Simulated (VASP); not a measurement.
# Mg3SiO3 in VASP: single point with PBE

Aim: the single point of Mg3SiO3 with PBE.

All numbers are computed with VASP 6.6.1; they aren't measurements. Logs are shortened: lines on timing, memory, paths and dates and some standing lists are left out, and cuts for length are marked.

## (1) The cell of the first run

The cell holds a slab with vacuum, 7 atoms: a = 3.009 Å, b = 3.009 Å, c = 19.780 Å, α = 90.00°, β = 90.00°, γ = 90.00°.

## (2) Single point, PBE, collinear spin

INCAR reads:

```
SYSTEM = Mg3SiO3
  PREC = Accurate
  ENCUT = 520
  EDIFF = 1E-6
  ISMEAR = 0
  SIGMA = 0.05
  LREAL = .False.
  LASPH = .True.
  NELM = 150
  ALGO = Normal
  ISIF = 2
  LWAVE = .False.
  LCHARG = .False.
  ISPIN = 2
  MAGMOM = 0 0 0 0 0 0 2
  LORBIT = 11
  LDIPOL = .True.
  IDIPOL = 3
  DIPOL = 0.5 0.5 0.344
  GGA = PE
  NBANDS = 27
```

KPOINTS reads:

```
regular mesh
0
Gamma
  9 9 1
  0 0 0
```

POSCAR reads:

```
Mg3SiO3
1.0
    3.0085896295      0.0000000000      0.0000000000
    0.0000000000      3.0085896295      0.0000000000
    0.0000000000      0.0000000000     19.7799623107
Mg O Si
3 3 1
Direct
    0.5000000000      0.5000000000      0.2022248545
    0.0000000000      0.0000000000      0.3100331116
    0.5000000000      0.5000000000      0.4161289118
    0.0000000000      0.0000000000      0.2022248545
    0.5000000000      0.5000000000      0.3095409235
    0.0000000000      0.0000000000      0.4186035434
    0.1250000000      0.2500000000      0.5503676852
```

Potentials or basis: VASP PAW PBE potentials, release 64 (Mg, O, Si).

Started as:

```
cat potpaw_PBE.64/Mg/POTCAR potpaw_PBE.64/O/POTCAR potpaw_PBE.64/Si/POTCAR > POTCAR
mpirun -np 1 vasp_std > vasp.out
```

OUTCAR:

```text
SYSTEM = Mg3SiO3
   PREC = Accurate
   ENCUT = 520
   EDIFF = 1E-6
   ISMEAR = 0
   LREAL = .False.
   LASPH = .True.
   NELM = 150
   ISIF = 2
   ISPIN = 2
   LORBIT = 11
   GGA = PE

 ion  position               nearest neighbor table
   1  0.500  0.500  0.202-   5 2.12   4 2.13   4 2.13   4 2.13   4 2.13   2 3.01   2 3.01   2 3.01
                             2 3.01
   2  0.000  0.000  0.310-   5 2.13   5 2.13   5 2.13   5 2.13   4 2.13   6 2.15   3 2.99   3 2.99
                             3 2.99   3 2.99   1 3.01   1 3.01   1 3.01   1 3.01
   3  0.500  0.500  0.416-   5 2.11   6 2.13   6 2.13   6 2.13   6 2.13   7 2.98   2 2.99   2 2.99
                             2 2.99   2 2.99   7 3.34
   4  0.000  0.000  0.202-   1 2.13   1 2.13   1 2.13   1 2.13   2 2.13
   5  0.500  0.500  0.310-   3 2.11   1 2.12   2 2.13   2 2.13   2 2.13   2 2.13
   6  0.000  0.000  0.419-   3 2.13   3 2.13   3 2.13   3 2.13   2 2.15
   7  0.125  0.250  0.550-   3 2.98   3 3.34

  LATTYP: Found a simple tetragonal cell.
 ALAT       =     3.0085896295
 C/A-ratio  =     6.5744966069

  Lattice vectors:

 A1 = (   3.0085896295,   0.0000000000,   0.0000000000)
 A2 = (   0.0000000000,   3.0085896295,   0.0000000000)
 A3 = (   0.0000000000,   0.0000000000,  19.7799623107)

Analysis of symmetry for initial positions (statically):
=====================================================================
 Subroutine PRICEL returns:
 Original cell was already a primitive cell.

 Routine SETGRP: Setting up the symmetry group for a
 simple tetragonal supercell.

 Subroutine GETGRP returns: Found  1 space group operations
 (whereof  1 operations were pure point group operations)
 out of a pool of 16 trial point group operations.

The static configuration has the point symmetry C_1 .

Analysis of symmetry for dynamics (positions and initial velocities):
=====================================================================
 Subroutine PRICEL returns:
 Original cell was already a primitive cell.

 Routine SETGRP: Setting up the symmetry group for a
 simple tetragonal supercell.

 Subroutine GETGRP returns: Found  1 space group operations
 (whereof  1 operations were pure point group operations)
 out of a pool of 16 trial point group operations.

The dynamic configuration has the point symmetry C_1 .

Analysis of structural, dynamic, and magnetic symmetry:
=====================================================================
 Subroutine PRICEL returns:
 Original cell was already a primitive cell.

 Routine SETGRP: Setting up the symmetry group for a
 simple tetragonal supercell.

 Subroutine GETGRP returns: Found  1 space group operations
 (whereof  1 operations were pure point group operations)
 out of a pool of 16 trial point group operations.

The overall configuration has the point symmetry C_1 .

 Subroutine INISYM returns: Found  1 space group operations
 (whereof  1 operations are pure point group operations),
 and found     1 'primitive' translations

----------------------------------------------------------------------------------------

                                     Primitive cell

  volume of cell :     179.0405

  direct lattice vectors                    reciprocal lattice vectors
     3.008589629  0.000000000  0.000000000     0.332381655  0.000000000  0.000000000
     0.000000000  3.008589629  0.000000000     0.000000000  0.332381655  0.000000000
     0.000000000  0.000000000 19.779962311     0.000000000  0.000000000  0.050556214

  length of vectors
     3.008589629  3.008589629 19.779962311     0.332381655  0.332381655  0.050556214

  position of ions in fractional coordinates (direct lattice)
     0.500000000  0.500000000  0.202224855
     0.000000000  0.000000000  0.310033112
     0.500000000  0.500000000  0.416128912
     0.000000000  0.000000000  0.202224855
     0.500000000  0.500000000  0.309540924
     0.000000000  0.000000000  0.418603543
     0.125000000  0.250000000  0.550367685

  ion indices of the primitive-cell ions
   primitive index   ion index
                 1           1
                 2           2
                 3           3
                 4           4
                 5           5
[... 64 lines left out ...]
 SYSTEM =  Mg3SiO3
   PREC   = accura    normal or accurate (medium, high low for compatibility)
   ISTART =      0    job   : 0-new  1-cont  2-samecut
   ICHARG =      2    charge: 1-file 2-atom 10-const
   ISPIN  =      2    spin polarized calculation?
   LNONCOLLINEAR =      F non collinear calculations
   LSORBIT =      F    spin-orbit coupling
   LASPH  =      T    aspherical Exc in radial PAW
   ENCUT  =  520.0 eV  38.22 Ry    6.18 a.u.   5.59  5.59 36.78*2*pi/ulx,y,z
   NELM   =    150;   NELMIN=  2; NELMDL= -5     # of ELM steps
   EDIFF  = 0.1E-05   stopping-criterion for ELM
   LREAL  =      F    real-space projection
   EDIFFG = 0.1E-04   stopping-criterion for IOM
   NSW    =      0    number of steps for IOM
   IBRION =     -1    ionic relax: 0-MD 1-quasi-New 2-CG
   NFREE  =      0    steps in history (QN), initial steepest desc. (CG)
   ISIF   =      2    stress and relaxation
   ISYM   =      2    0-nonsym 1-usesym 2-fastsym
   POTIM  = 0.5000    time-step for ionic-motion
   TEBEG  =    0.0;   TEEND  =   0.0 temperature during run
   PSTRESS=    0.0 pullay stress
   NELECT =      28.0000    total number of electrons
   NUPDOWN=      -1.0000    fix difference up-down
   EMIN   =  10.00;   EMAX   =-10.00  energy-range for DOS
   EFERMI =   0.00;   METHOD = LEGACY
   ISMEAR =     0;   SIGMA  =   0.05  broadening in eV -4-tet -1-fermi 0-gaus
   EFERMI_NEDOS =   21; number of points for ismear=-14 and -15
   IALGO  =     38    algorithm
   IMIX   =      4    mixing-type and parameters
     AMIX     =   0.40;   BMIX     =  1.00
     AMIX_MAG =   1.60;   BMIX_MAG =  1.00
  volume/ion in A,a.u.               =      25.58       172.60
  Fermi-wavevector in a.u.,A,eV,Ry     =   0.882017  1.666771 10.584711  0.777954
  Thomas-Fermi vector in A             =   2.002592
   LORBIT       =     11    0 simple, 1 ext, 2 COOP (PROOUT), +10 PAW based schemes
   GGA     = PE    functional components
   LHFCALC =     F    Hartree Fock is set to
   AEXX    =    0.0000 exact exchange contribution
   IVDW    =     0    specifies the selected vdW correction
   LEPSILON=     F    determine dielectric tensor
   LRPA    =     F    only Hartree local field effects (RPA)
 spin polarized calculation
 Gauss-broadening in eV      SIGMA  =   0.05
  energy-cutoff  :      520.00
  volume of cell :      179.04
 maximum number of plane-waves:      4849
   NGX = 11   NGY = 11   NGZ = 73

 dipolmoment           0.000000      0.000000     -0.008754 electrons x Angstroem

 number of electron      28.0000004 magnetization       0.0000906

 number of electron      28.0000004 magnetization      -0.0001331

 dipolmoment           0.000000      0.000000      0.108992 electrons x Angstroem

 Free energy of the ion-electron system (eV)
  ---------------------------------------------------
  ext. energy  EPLUGINS =         0.00000000
  ---------------------------------------------------
  free energy    TOTEN  =       -38.32022660 eV

  energy without entropy =      -38.32022655  energy(sigma->0) =      -38.32022658

 E-fermi :   0.5545     XC(G=0):  -5.5805

 val. band max:        0.3913225044   @ k =   0.2222   0.1111   0.0000
 cond. band min:       0.7143730336   @ k =  -0.2222   0.2222   0.0000
 fundamental gap:      0.3230505292
 Fermi energy:         0.5545478220

 spin component 1

 k-point     1 :       0.0000    0.0000    0.0000
  band No.  band energies     occupation
      1     -18.6620      1.00000
      2     -17.9286      1.00000
      3     -17.5466      1.00000
      4      -8.3797      1.00000
      5      -5.1981      1.00000
      6      -3.9112      1.00000
[... 685 lines left out ...]
     25       9.4122      0.00000
     26       9.6889      0.00000

 [... further k-points ...]

 spin component 2

 k-point     1 :       0.0000    0.0000    0.0000
  band No.  band energies     occupation
      1     -18.6620      1.00000
      2     -17.9286      1.00000
      3     -17.5466      1.00000
      4      -8.3798      1.00000
      5      -5.1981      1.00000
      6      -3.9112      1.00000
[... 685 lines left out ...]
     25       9.4090      0.00000
     26       9.6757      0.00000

 [... further k-points ...]

 [bands above 26 left out]

------------------------ aborting loop because EDIFF is reached ----------------------------------------

 vacuum level on the upper side and lower side of the slab       (xc-potential included)         0.880        -1.121

  FORCE on cell =-STRESS in cart. coord.  units (eV):
  Direction    XX          YY          ZZ          XY          YZ          ZX
  --------------------------------------------------------------------------------------
  -------------------------------------------------------------------------------------
  Total       -6.0514519     -6.2908708     -0.0059040     -0.0752993     -0.8248549     -0.5391048
  in kB      -54.1525362    -56.2950205     -0.0528326     -0.6738300     -7.3813662     -4.8242789
  external PRESSURE =     -36.8334631 kB  Pullay stress =       0.0000000 kB

 VOLUME and BASIS-vectors are now :
 -----------------------------------------------------------------------------
  energy-cutoff  :      520.00
  volume of cell :      179.04
      direct lattice vectors                 reciprocal lattice vectors
     3.008589629  0.000000000  0.000000000     0.332381655  0.000000000  0.000000000
     0.000000000  3.008589629  0.000000000     0.000000000  0.332381655  0.000000000
     0.000000000  0.000000000 19.779962311     0.000000000  0.000000000  0.050556214

 POSITION                                       TOTAL-FORCE (eV/Angst)
 -----------------------------------------------------------------------------------
      1.50429      1.50429      4.00000         0.000320      0.000603      0.436537
      0.00000      0.00000      6.13244         0.008382      0.015738     -0.113753
      1.50429      1.50429      8.23101         0.091972      0.091743      0.457630
      0.00000      0.00000      4.00000         0.000485      0.000932     -0.419244
      1.50429      1.50429      6.12271         0.009177      0.018285      0.033690
      0.00000      0.00000      8.27996         0.078892      0.156769     -0.389045
      0.37607      0.75215     10.88625        -0.189227     -0.284070     -0.005815
 -----------------------------------------------------------------------------------
    total drift:                                0.000151      0.000156     -0.001268

  FREE ENERGIE OF THE ION-ELECTRON SYSTEM (eV)
  ---------------------------------------------------
  free  energy   TOTEN  =       -38.3202266023 eV

  energy  without entropy=      -38.3202265498  energy(sigma->0) =      -38.32022658

 vacuum level on the upper side and lower side of the slab         5.033         3.035

 total charge

# of ion       s       p       d       tot
------------------------------------------
    1        0.141   0.150   0.062   0.352
    2        0.147   0.170   0.073   0.391
    3        0.143   0.156   0.064   0.363
    4        1.543   3.492   0.000   5.034
    5        1.543   3.543   0.000   5.086
    6        1.553   3.475   0.000   5.028
    7        0.895   0.576   0.000   1.471
--------------------------------------------------
tot          5.966  11.561   0.199  17.726

 magnetization (x)

# of ion       s       p       d       tot
------------------------------------------
    1        0.000   0.000   0.000   0.000
    2        0.000   0.000   0.000   0.000
    3        0.000   0.000   0.000   0.000
    4       -0.000  -0.000   0.000  -0.000
    5        0.000  -0.000   0.000  -0.000
    6        0.000  -0.000   0.000  -0.000
    7        0.000   0.000   0.000   0.000
--------------------------------------------------
tot          0.000  -0.000   0.000  -0.000
```

Wall time 19 min (1 thread of Intel Xeon 8481C, shared host); peak memory 0.51 GiB.

Results:

```
Free energy                                           : -38.3202 eV
Largest force                                         : 0.476 eV/Å
Band gap on the k mesh                                : zero (filled and empty bands overlap)
Net moment                                            : 0.00 μB per cell
Valence electrons inside the program's atomic spheres : Mg 0.35, 0.39, 0.36; O 5.03, 5.09 (each value once); Si 1.47
```

Forces on the atoms (eV/Å):
```
Mg   0.000  0.001  0.437
Mg   0.008  0.016 -0.114
Mg   0.092  0.092  0.458
O    0.000  0.001 -0.419
O    0.009  0.018  0.034
O    0.079  0.157 -0.389
Si  -0.189 -0.284 -0.006
```

The gap in the log of VASP goes by the Fermi energy; the results here count the filled bands.